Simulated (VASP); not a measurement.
PrHRh3, 5 atoms in the cell. It takes space group Pm-3m (No. 221, cubic). Conventional cell: a = 4.170 Å, b = 4.170 Å, c = 4.170 Å, α = 90.00°, β = 90.00°, γ = 90.00°. Within 3.9 Å of Pr (site symmetry m-3m) lie 12 Rh at 2.95 Å and 8 H at 3.61 Å. H (site symmetry m-3m) has 6 Rh at 2.09 Å within 2.8 Å. Within 2.8 Å of Rh (site symmetry 4/mmm) lie 2 H at 2.09 Å. The cell was generated, and may not be a known phase.

- Program: VASP 6.6.1
- Task: single point
- Functional: PBE
- Potentials or basis: VASP PAW PBE potentials, release 64 (Pr, H, Rh_pv)
- Cutoff: 600 eV
- k mesh: 4 × 4 × 4
- Occupations: gaussian, width 0.2 eV
- Spin: no spin polarisation
- Dipole correction: no
- Further INCAR settings: ALGO = Normal; EDIFF = 1e-06; NBANDS = 38

Potentials or basis: VASP PAW PBE potentials, release 64 (Pr, H, Rh_pv).

The run is started by

```sh
$ cat potpaw_PBE.64/Pr/POTCAR potpaw_PBE.64/H/POTCAR potpaw_PBE.64/Rh_pv/POTCAR > POTCAR
$ mpirun -np 1 vasp_std > vasp.out
```

Hardware: 1 thread of Intel Xeon 8481C, on a shared host.

Estimate the wall time of this run.

Run time: 62 s on 1 thread of Intel Xeon 8481C, with other jobs on the host, peak memory 0.23 GiB. Counts: scf iterations 22, k points 10.
